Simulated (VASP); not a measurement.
Eu, 2 atoms in the cell. Symmetry: Cmcm, No. 63, orthorhombic system. The conventional cell has a = 3.478 Å, b = 6.059 Å, c = 5.521 Å, α = 90.00°, β = 90.00°, γ = 90.00°. Within 4.5 Å of Eu (site symmetry m2m) lie 12 Eu at 3.40 to 3.49 Å. 

```yaml
Program: VASP 6.6.1
Task: single point
Functional: LDA
Potentials_or_basis: VASP PAW PBE potentials, release 64 (Eu)
Cutoff: 520 eV
k_mesh: 10 × 10 × 5
Occupations: fermi-dirac, width 0.08 eV
Spin: collinear spin, ferromagnetic start
Starting_moments: "[7.0, 7.0] μB"
Dipole_correction: no
Further_INCAR_settings: ALGO = Normal; EDIFF = 1e-06; NBANDS = 28
```

Potentials or basis: VASP PAW PBE potentials, release 64 (Eu).

Command:

```sh
$ cat potpaw_PBE.64/Eu/POTCAR > POTCAR
$ mpirun -np 1 vasp_std > vasp.out
```

Hardware: 1 thread of AMD EPYC 9R14 (Zen 4), with other jobs on the host.

Estimate the wall time of this run.

Wall time 6.7 min on 1 thread of AMD EPYC 9R14 (Zen 4) (shared host), peak memory 0.29 GiB. Counts: scf iterations 20, k points 93.
